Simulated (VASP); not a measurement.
# H4C5S3O7 in VASP: further runs

The runs below take H4C5S3O7 through single point, with r2SCAN+D3(BJ).

Everything below comes from runs of VASP 6.6.1. Logs are shortened: lines on timing, memory, paths and dates and some standing lists are left out, and cuts for length are marked.

## (1) The cell of the first run

The cell holds an amorphous packing of atoms, 38 atoms: a = 9.916 Å, b = 9.916 Å, c = 9.916 Å, α = 90.00°, β = 90.00°, γ = 90.00°.

## (2) Single point, r2SCAN+D3(BJ)

The input, POSCAR:

```
H4C5S3O7
1.0
    9.9159620000      0.0000000000      0.0000000000
    0.0000000000      9.9159620000      0.0000000000
    0.0000000000      0.0000000000      9.9159620000
O C H S
14 10 8 6
Direct
    0.1529150676      0.4817989419      0.6606318177
    0.0519868874      0.6791776733      0.5961600095
    0.5741752540      0.3886662736      0.3683757562
    0.4879607243      0.4904516576      0.1882419477
    0.5252238764      0.9428031289      0.7726330537
    0.6399580797      1.0691650492      0.6183767142
    0.2302651019      0.6412993515      0.2008277160
    0.1316463294      0.7979659462      0.0825436806
    0.7711405106      0.0844597831      0.3444547286
    0.4109636564      0.6702224151      0.9631138159
    1.0203548582      0.5245885371      0.9559637280
    0.0835420709      0.2638674896      0.4684467327
    0.4286220540      0.6415010465      0.5423679518
    0.3993056851      0.3928211907      0.8398075749
    0.1305672611      0.6214424783      0.6648472433
    0.5189410770      0.3917421224      0.2487504490
    0.5430032911      1.0490762268      0.6846536927
    0.1458759120      0.7373868516      0.1861644891
    0.8244585851      0.0031262726      0.4077768753
    0.5130112439      0.6326970595      0.9216251535
    0.9535938117      0.4959680160      1.0498426678
    0.1272594631      0.2051540738      0.3770284719
    0.4154312007      0.7457269401      0.4923576754
    0.3239322619      0.3037930157      0.8701021646
    0.0994961457      0.4400279065      0.5943850934
    0.1884839817      0.6662691930      0.7425099047
    0.5684874549      0.4803467379      0.4008083129
    0.5112968364      0.2878086866      0.2044582260
    0.6059220477      0.8947492941      0.7779174628
    0.4571417277      1.1118537969      0.6941736969
    0.2759792746      0.6135259494      0.1137660673
    0.0797300353      0.7521105870      0.2792568185
    0.8949812434     -0.1108717440      0.4941628457
    0.6524530852      0.5859542423      0.8630730937
    0.8688113165      0.4475208759      1.1763961984
    0.1627678686      0.1392603158      0.2379597663
    0.3992149224      0.8915322588      0.4363772269
    0.2386253598      0.1748695689      0.9006791272
```

The input, INCAR.step1:

```
SYSTEM = H4C5S3O7
PREC = Accurate
ENCUT = 520
ISMEAR = -1
SIGMA = 0.02
LREAL = Auto
LASPH = .True.
NELM = 60
NBANDS = 109
GGA = PE
ALGO = Normal
EDIFF = 1E-4
LWAVE = .True.
LCHARG = .False.
```

The input, INCAR.step2:

```
SYSTEM = H4C5S3O7
PREC = Accurate
ENCUT = 520
EDIFF = 1E-6
ISMEAR = -1
SIGMA = 0.02
LREAL = Auto
LASPH = .True.
NELM = 60
ALGO = Normal
ISIF = 2
LWAVE = .False.
LCHARG = .False.
METAGGA = R2SCAN
LMIXTAU = .True.
IVDW = 12
VDW_S6 = 1.0
VDW_S8 = 0.78981345
VDW_A1 = 0.49484001
VDW_A2 = 5.73083694
NBANDS = 109
ISTART = 1
```

The input, KPOINTS:

```
regular mesh
0
Gamma
  1 1 1
  0 0 0
```

Potentials or basis: VASP PAW PBE potentials, release 64 (O, C, H, S).

Launch:

```console
> cat potpaw_PBE.64/O/POTCAR potpaw_PBE.64/C/POTCAR potpaw_PBE.64/H/POTCAR potpaw_PBE.64/S/POTCAR > POTCAR
> cp INCAR.step1 INCAR
> mpirun -np 1 vasp_gam > vasp.out
> cp INCAR.step2 INCAR
> mpirun -np 1 vasp_gam > vasp.out
```

OUTCAR:

```text
SYSTEM = H4C5S3O7
   PREC = Accurate
   ENCUT = 520
   EDIFF = 1E-6
   ISMEAR = -1
   LREAL = Auto
   LASPH = .True.
   NELM = 60
   ISIF = 2
   METAGGA = R2SCAN
   IVDW = 12
   ISTART = 1
 IVDW          = 12

 ion  position               nearest neighbor table
   1  0.153  0.482  0.661-  25 0.94  15 1.40
   2  0.052  0.679  0.596-  15 1.18
   3  0.574  0.389  0.368-  27 0.97  16 1.31
   4  0.488  0.490  0.188-  16 1.19
   5  0.525  0.943  0.773-  29 0.93  17 1.38
   6  0.640  0.069  0.618-  17 1.18
   7  0.230  0.641  0.201-  31 1.01  18 1.28
   8  0.132  0.798  0.083-  18 1.20
   9  0.771  0.084  0.344-  19 1.15
  10  0.411  0.670  0.963-  20 1.15
  11  0.020  0.525  0.956-  21 1.18
  12  0.084  0.264  0.468-  22 1.16
  13  0.429  0.642  0.542-  23 1.15
  14  0.399  0.393  0.840-  24 1.20
  15  0.131  0.621  0.665-  26 1.06   2 1.18   1 1.40
  16  0.519  0.392  0.249-  28 1.12   4 1.19   3 1.31
  17  0.543  0.049  0.685-  30 1.06   6 1.18   5 1.38
  18  0.146  0.737  0.186-  32 1.14   8 1.20   7 1.28
  19  0.824  0.003  0.408-   9 1.15  33 1.58
  20  0.513  0.633  0.922-  10 1.15  34 1.57
  21  0.954  0.496  0.050-  11 1.18  35 1.59
  22  0.127  0.205  0.377-  12 1.16  36 1.57
  23  0.415  0.746  0.492-  13 1.15  37 1.56
  24  0.324  0.304  0.870-  14 1.20  38 1.56
  25  0.099  0.440  0.594-   1 0.94
  26  0.188  0.666  0.743-  15 1.06
  27  0.568  0.480  0.401-   3 0.97
  28  0.511  0.288  0.204-  16 1.12
  29  0.606  0.895  0.778-   5 0.93
  30  0.457  0.112  0.694-  17 1.06
  31  0.276  0.614  0.114-   7 1.01
  32  0.080  0.752  0.279-  18 1.14
  33  0.895  0.889  0.494-  19 1.58
  34  0.652  0.586  0.863-  20 1.57
  35  0.869  0.448  0.176-  21 1.59
  36  0.163  0.139  0.238-  22 1.57
  37  0.399  0.892  0.436-  23 1.56
  38  0.239  0.175  0.901-  24 1.56

  LATTYP: Found a simple cubic cell.
 ALAT       =     9.9159620000

  Lattice vectors:

 A1 = (   9.9159620000,   0.0000000000,   0.0000000000)
 A2 = (   0.0000000000,   9.9159620000,   0.0000000000)
 A3 = (   0.0000000000,   0.0000000000,   9.9159620000)

Analysis of symmetry for initial positions (statically):
=====================================================================
 Subroutine PRICEL returns:
 Original cell was already a primitive cell.

 Routine SETGRP: Setting up the symmetry group for a
 simple cubic supercell.

 Subroutine GETGRP returns: Found  1 space group operations
 (whereof  1 operations were pure point group operations)
 out of a pool of 48 trial point group operations.

The static configuration has the point symmetry C_1 .

Analysis of symmetry for dynamics (positions and initial velocities):
=====================================================================
 Subroutine PRICEL returns:
 Original cell was already a primitive cell.

 Routine SETGRP: Setting up the symmetry group for a
 simple cubic supercell.

 Subroutine GETGRP returns: Found  1 space group operations
 (whereof  1 operations were pure point group operations)
 out of a pool of 48 trial point group operations.

The dynamic configuration has the point symmetry C_1 .

 Subroutine INISYM returns: Found  1 space group operations
 (whereof  1 operations are pure point group operations),
 and found     1 'primitive' translations

----------------------------------------------------------------------------------------

                                     Primitive cell

  volume of cell :     974.9999

  direct lattice vectors                    reciprocal lattice vectors
     9.915962000  0.000000000  0.000000000     0.100847502  0.000000000  0.000000000
     0.000000000  9.915962000  0.000000000     0.000000000  0.100847502  0.000000000
     0.000000000  0.000000000  9.915962000     0.000000000  0.000000000  0.100847502

  length of vectors
     9.915962000  9.915962000  9.915962000     0.100847502  0.100847502  0.100847502

  position of ions in fractional coordinates (direct lattice)
     0.152915068  0.481798942  0.660631818
     0.051986887  0.679177673  0.596160009
     0.574175254  0.388666274  0.368375756
     0.487960724  0.490451658  0.188241948
     0.525223876  0.942803129  0.772633054
     0.639958080  0.069165049  0.618376714
[... 30 lines left out ...]
     0.399214922  0.891532259  0.436377227
     0.238625360  0.174869569  0.900679127

  ion indices of the primitive-cell ions
   primitive index   ion index
                 1           1
                 2           2
                 3           3
                 4           4
                 5           5
                 6           6
[... 30 lines left out ...]
                37          37
                38          38

----------------------------------------------------------------------------------------

 KPOINTS: regular mesh

Automatic generation of k-mesh.
 Grid dimensions read from file:
 generate k-points for:    1    1    1

 Generating k-lattice:

  Cartesian coordinates                     Fractional coordinates (reciprocal lattice)
     0.100847502  0.000000000  0.000000000     1.000000000  0.000000000  0.000000000
     0.000000000  0.100847502  0.000000000     0.000000000  1.000000000  0.000000000
     0.000000000  0.000000000  0.100847502     0.000000000  0.000000000  1.000000000

  Length of vectors
     0.100847502  0.100847502  0.100847502

  Shift w.r.t. Gamma in fractional coordinates (k-lattice)
     0.000000000  0.000000000  0.000000000

 Subroutine IBZKPT returns following result:
 ===========================================

 Found      1 irreducible k-points:

 Following reciprocal coordinates:
            Coordinates               Weight
  0.000000  0.000000  0.000000      1.000000
   k-points           NKPTS =      1   k-points in BZ     NKDIM =      1   number of bands    NBANDS=    109
   number of dos      NEDOS =    301   number of ions     NIONS =     38
   total plane-waves  NPLWV = 512000
   dimension x,y,z NGX =    80 NGY =   80 NGZ =   80
   dimension x,y,z NGXF=   160 NGYF=  160 NGZF=  160
   ions per type =              14  10   8   6
   NGX,Y,Z   is equivalent  to a cutoff of  13.41, 13.41, 13.41 a.u.
   NGXF,Y,Z  is equivalent  to a cutoff of  26.82, 26.82, 26.82 a.u.
 SYSTEM =  H4C5S3O7
   PREC   = accura    normal or accurate (medium, high low for compatibility)
   ISTART =      1    job   : 0-new  1-cont  2-samecut
   ICHARG =      0    charge: 1-file 2-atom 10-const
   ISPIN  =      1    spin polarized calculation?
   LNONCOLLINEAR =      F non collinear calculations
   LSORBIT =      F    spin-orbit coupling
   LASPH  =      T    aspherical Exc in radial PAW
   ENCUT  =  520.0 eV  38.22 Ry    6.18 a.u.  18.44 18.44 18.44*2*pi/ulx,y,z
   NELM   =     60;   NELMIN=  2; NELMDL=  0     # of ELM steps
   EDIFF  = 0.1E-05   stopping-criterion for ELM
   LREAL  =      T    real-space projection
   EDIFFG = 0.1E-04   stopping-criterion for IOM
   NSW    =      0    number of steps for IOM
   IBRION =     -1    ionic relax: 0-MD 1-quasi-New 2-CG
   NFREE  =      0    steps in history (QN), initial steepest desc. (CG)
   ISIF   =      2    stress and relaxation
   ISYM   =      2    0-nonsym 1-usesym 2-fastsym
   POTIM  = 0.5000    time-step for ionic-motion
   TEBEG  =    0.0;   TEEND  =   0.0 temperature during run
   PSTRESS=    0.0 pullay stress
   NELECT =     168.0000    total number of electrons
   NUPDOWN=      -1.0000    fix difference up-down
   EMIN   =  10.00;   EMAX   =-10.00  energy-range for DOS
   EFERMI =   0.00;   METHOD = LEGACY
   ISMEAR =    -1;   SIGMA  =   0.02  broadening in eV -4-tet -1-fermi 0-gaus
   EFERMI_NEDOS =   21; number of points for ismear=-14 and -15
   IALGO  =     38    algorithm
   IMIX   =      4    mixing-type and parameters
     AMIX     =   0.40;   BMIX     =  1.00
     AMIX_MAG =   1.60;   BMIX_MAG =  1.00
  volume/ion in A,a.u.               =      25.66       173.15
  Fermi-wavevector in a.u.,A,eV,Ry     =   0.910982  1.721506 11.291311  0.829888
  Thomas-Fermi vector in A             =   2.035208
   LORBIT       =      0    0 simple, 1 ext, 2 COOP (PROOUT), +10 PAW based schemes
   METAGGA = R2SCAN    functional components
   LHFCALC =     F    Hartree Fock is set to
   AEXX    =    0.0000 exact exchange contribution
   IVDW    =    12    specifies the selected vdW correction
   LEPSILON=     F    determine dielectric tensor
   LRPA    =     F    only Hartree local field effects (RPA)
 non-spin polarized calculation
  energy-cutoff  :      520.00
  volume of cell :      975.00
 maximum number of plane-waves:     13073
 NGX is ok and might be reduce to    80
   NGX = 37   NGY = 37   NGZ = 37

 number of electron     167.9999996 magnetization

 Free energy of the ion-electron system (eV)
  ---------------------------------------------------
  ext. energy  EPLUGINS =         0.00000000
  ---------------------------------------------------
  free energy    TOTEN  =      -282.59346847 eV

  energy without entropy =     -282.59346847  energy(sigma->0) =     -282.59346847

 E-fermi :  -3.0753     XC(G=0):  -5.5112

 val. band max:       -3.5673753415   @ k =   0.0000   0.0000   0.0000
 cond. band min:       0.6574039304   @ k =   0.0000   0.0000   0.0000
 fundamental gap:      4.2247792719
 Fermi energy:        -3.0752527865

 k-point     1 :       0.0000    0.0000    0.0000
  band No.  band energies     occupation
      1     -27.4800      2.00000
      2     -27.3823      2.00000
      3     -27.2631      2.00000
      4     -27.1874      2.00000
      5     -26.9368      2.00000
      6     -26.8558      2.00000
[... 88 lines left out ...]
     95       1.6257      0.00000
     96       1.8427      0.00000
 [bands above 96 left out]

------------------------ aborting loop because EDIFF is reached ----------------------------------------

 Edisp (eV)   -0.90955

 E8    (eV) :    -0.1879

  FORCE on cell =-STRESS in cart. coord.  units (eV):
  Direction    XX          YY          ZZ          XY          YZ          ZX
  --------------------------------------------------------------------------------------
  -------------------------------------------------------------------------------------
  Total       3.89110     0.73604     1.12224    -6.63308    -1.89108     7.00556
  in kB       6.39408     1.20951     1.84413   -10.89987    -3.10754    11.51195
  external pressure =        3.15 kB  Pullay stress =        0.00 kB

 VOLUME and BASIS-vectors are now :
 -----------------------------------------------------------------------------
  energy-cutoff  :      520.00
  volume of cell :      975.00
      direct lattice vectors                 reciprocal lattice vectors
     9.915962000  0.000000000  0.000000000     0.100847502  0.000000000  0.000000000
     0.000000000  9.915962000  0.000000000     0.000000000  0.100847502  0.000000000
     0.000000000  0.000000000  9.915962000     0.000000000  0.000000000  0.100847502

 POSITION                                       TOTAL-FORCE (eV/Angst)
 -----------------------------------------------------------------------------------
      1.51630      4.77750      6.55080         1.070456      2.379538      1.495071
      0.51550      6.73470      5.91150        -1.149141      0.800903     -1.291552
      5.69350      3.85400      3.65280         0.199719     -0.179291      1.157216
      4.83860      4.86330      1.86660        -0.796136      1.872953     -0.892081
      5.20810      9.34880      7.66140        -1.621612      1.630457     -0.534184
      6.34580      0.68584      6.13180         1.439503      0.277786     -0.969037
[... 30 lines left out ...]
      3.95860      8.84040      4.32710        -0.050446     -0.440666     -0.183527
      2.36620      1.73400      8.93110         0.143027      0.661290     -0.076723
 -----------------------------------------------------------------------------------
    total drift:                               -0.019865      0.014486     -0.015671

  FREE ENERGIE OF THE ION-ELECTRON SYSTEM (eV)
  ---------------------------------------------------
  free  energy   TOTEN  =      -283.5030212397 eV

  energy  without entropy=     -283.5030212397  energy(sigma->0) =     -283.50302124
```

Wall time 6.9 min (1 thread of Intel Xeon 6975P-C (Granite Rapids), shared host); peak memory 1.1 GiB.

Results:

```yaml
Free_energy: -283.5030 eV
Pressure: 0.3 GPa
Largest_force: 3.985 eV/Å
Band_gap_on_the_k_mesh: 4.22 eV
Dispersion_energy_per_atom: -0.024 eV
```

Forces in eV/Å, atoms in the order of the input:
```
O    1.070  2.380  1.495
O   -1.149  0.801 -1.292
O    0.200 -0.179  1.157
O   -0.796  1.873 -0.892
O   -1.622  1.630 -0.534
O    1.440  0.278 -0.969
O    2.388 -3.189 -0.036
O   -0.539  1.263 -1.165
O   -0.603  1.170 -0.946
O   -1.111  0.339  0.367
O   -0.721 -0.110  0.863
O    0.140  0.193  1.045
O    0.219 -1.639  0.409
O   -1.936 -1.831  0.810
C    0.317 -3.223  0.255
C    0.299 -2.670 -1.171
C   -0.547 -1.390  1.831
C   -2.198  1.169  0.754
C    0.968 -1.932  1.507
C    1.924 -0.513 -0.748
C   -0.025 -0.550  0.366
C   -0.427 -0.210 -1.854
C   -0.208  2.050 -0.418
C    1.612  1.009 -0.843
H   -1.054 -0.541 -1.290
H    0.949  0.350  0.960
H    0.224  0.439  0.512
H    0.009  0.493  0.434
H    1.920 -1.264 -0.006
H   -1.184  0.814 -0.182
H   -0.531  0.893  1.308
H    0.886 -0.012 -0.715
S   -0.360  0.888 -0.779
S   -0.671  0.395  0.307
S    0.797  0.599 -1.180
S    0.225  0.007  0.898
S   -0.050 -0.441 -0.184
S    0.143  0.661 -0.077
```

Caveat: the k points lie up to 0.63 Å⁻¹ apart; the PAW data sets were made with another functional, which shifts forces and pressure a little.

## (3) Single point, r2SCAN+D3(BJ)

The input, POSCAR:

```
H4C5S3O7
1.0
    9.9159620000      0.0000000000      0.0000000000
    0.0000000000      9.9159620000      0.0000000000
    0.0000000000      0.0000000000      9.9159620000
O C H S
14 10 8 6
Direct
    0.1440404874      0.4969462368      0.6575055451
    0.0451998505      0.6858840322      0.5905528884
    0.5641409275      0.3840272885      0.3601466000
    0.4770288551      0.4807904669      0.1737703311
    0.5283400642      0.9311249882      0.7461605843
    0.6492360499      1.0722913218      0.6325861273
    0.2342384935      0.6256881581      0.1892403380
    0.1222675117      0.7915520451      0.0890483445
    0.7655333895      0.0825537653      0.3375466747
    0.4114073854      0.6752244512      0.9635474601
    1.0056311228      0.5172770932      0.9521113534
    0.0864666484      0.2559005369      0.4749312270
    0.4218753561      0.6416724872      0.5272408265
    0.3882326294      0.3858425436      0.8410984229
    0.1318076854      0.6307002790      0.6600872412
    0.5314663368      0.3878594936      0.2270077275
    0.5389088825      1.0461213950      0.6750227562
    0.1490223541      0.7239136253      0.1883327104
    0.8168345139      0.0030455946      0.4058002643
    0.5133137864      0.6490948634      0.9127203190
    0.9500540643      0.4857319945      1.0486425825
    0.1135038638      0.2115478054      0.3709473675
    0.4209273896      0.7570117756      0.4957663210
    0.3173872590      0.3003742854      0.8831215771
    0.0730337611      0.4723999547      0.5917529736
    0.2045994125      0.6684777533      0.7301863400
    0.5398568490      0.4705040217      0.4041564500
    0.5535317703      0.2939603843      0.1781773670
    0.6222290888      0.8959191251      0.7543292320
    0.4387572280      1.0917347202      0.6729856367
    0.3079479328      0.6125678981      0.1249500553
    0.0828966468      0.7322940528      0.2811023277
    0.8903624278     -0.1076244544      0.4873758088
    0.6499318977      0.5953633142      0.8628915682
    0.8847956456      0.4400682455      1.1823058620
    0.1567775270      0.1316967532      0.2431231584
    0.4072020445      0.8973612444      0.4325853609
    0.2256462863      0.1778244007      0.9200922714
```

The input, INCAR.step1:

```
SYSTEM = H4C5S3O7
ALGO = Normal
EDIFF = 1E-4
ENCUT = 520
GGA = PE
ISMEAR = -1
LASPH = .True.
LCHARG = .False.
LREAL = Auto
LWAVE = .True.
NBANDS = 109
NELM = 80
PREC = Accurate
SIGMA = 0.02
```

The input, INCAR.step2:

```
SYSTEM = H4C5S3O7
ALGO = Normal
EDIFF = 1E-6
ENCUT = 520
ISIF = 2
ISMEAR = -1
ISTART = 1
IVDW = 12
LASPH = .True.
LCHARG = .False.
LMIXTAU = .True.
LREAL = Auto
LWAVE = .False.
METAGGA = R2SCAN
NBANDS = 109
NELM = 80
PREC = Accurate
SIGMA = 0.02
VDW_A1 = 0.49484001
VDW_A2 = 5.73083694
VDW_S6 = 1.0
VDW_S8 = 0.78981345
```

The input, KPOINTS:

```
k-points
0
Gamma
  1 1 1
  0 0 0
```

Potentials or basis: VASP PAW PBE potentials, release 64 (O, C, H, S).

Launch:

```console
> cat potpaw_PBE.64/O/POTCAR potpaw_PBE.64/C/POTCAR potpaw_PBE.64/H/POTCAR potpaw_PBE.64/S/POTCAR > POTCAR
> cp INCAR.step1 INCAR
> mpirun -np 1 vasp_gam > vasp.out
> cp INCAR.step2 INCAR
> mpirun -np 1 vasp_gam > vasp.out
```

It took 7.5 min on 1 thread of Intel Xeon 6975P-C (Granite Rapids), shared host; peak memory 1.1 GiB.

Results (log left out):

```
Free energy                : -283.3575 eV
Pressure                   : 0.4 GPa
Largest force              : 3.050 eV/Å
Band gap on the k mesh     : 3.97 eV
Dispersion energy per atom : -0.024 eV
```

Forces on the atoms (eV/Å):
```
O   -0.545 -0.367 -0.604
O    1.246  0.141  0.963
O   -0.003  0.379 -0.278
O   -0.577  1.327 -0.932
O    0.053 -0.997  0.950
O    0.064  1.850 -0.919
O    1.419 -1.977  1.839
O    0.255  0.488  0.310
O   -0.609  0.967 -0.590
O   -0.980  0.736 -0.047
O    0.729  0.596 -1.790
O   -0.617  1.211  1.319
O    0.330  1.324  0.161
O   -0.608 -0.542  0.726
C   -1.477 -0.611 -1.075
C    0.052 -0.269  1.947
C    0.775 -1.672  0.880
C   -2.198  1.187 -1.283
C    0.385 -0.649  0.143
C    0.405 -0.811  0.516
C   -0.279 -0.482  1.317
C    0.737 -1.555 -1.137
C   -0.404 -2.230 -0.284
C    0.281  0.030 -0.943
H    0.550 -0.478  0.421
H    0.389  1.035  0.456
H    0.042 -0.645 -0.516
H    0.431 -0.778 -0.207
H   -0.991  0.278 -0.179
H    0.134  0.662 -0.443
H   -0.595  0.658 -0.281
H    1.041 -0.290 -0.389
S    0.171 -0.189  0.244
S    0.691  0.193 -0.587
S   -0.434 -0.120  0.487
S   -0.184  0.309  0.034
S    0.027  0.791 -0.195
S    0.297  0.502 -0.031
```

Stress tensor (GPa, compression positive):
```
-0.11 -0.21 -0.30
-0.21  0.75 -0.49
-0.30 -0.49  0.55
```

Levels at points of the mesh, in eV from the valence-band top:
| k point | band 80 | band 81 | band 82 | band 83 | band 84 | band 85 | band 86 | band 87 | band 88 | band 89 |
| --- | --- | --- | --- | --- | --- | --- | --- | --- | --- | --- |
| (0.00, 0.00, 0.00) | -0.89 | -0.83 | -0.62 | -0.50 | 0.00 | 3.97 | 4.27 | 4.36 | 4.42 | 4.53 |

Caveat: the k points lie up to 0.63 Å⁻¹ apart; the PAW data sets were made with another functional, which shifts forces and pressure a little.
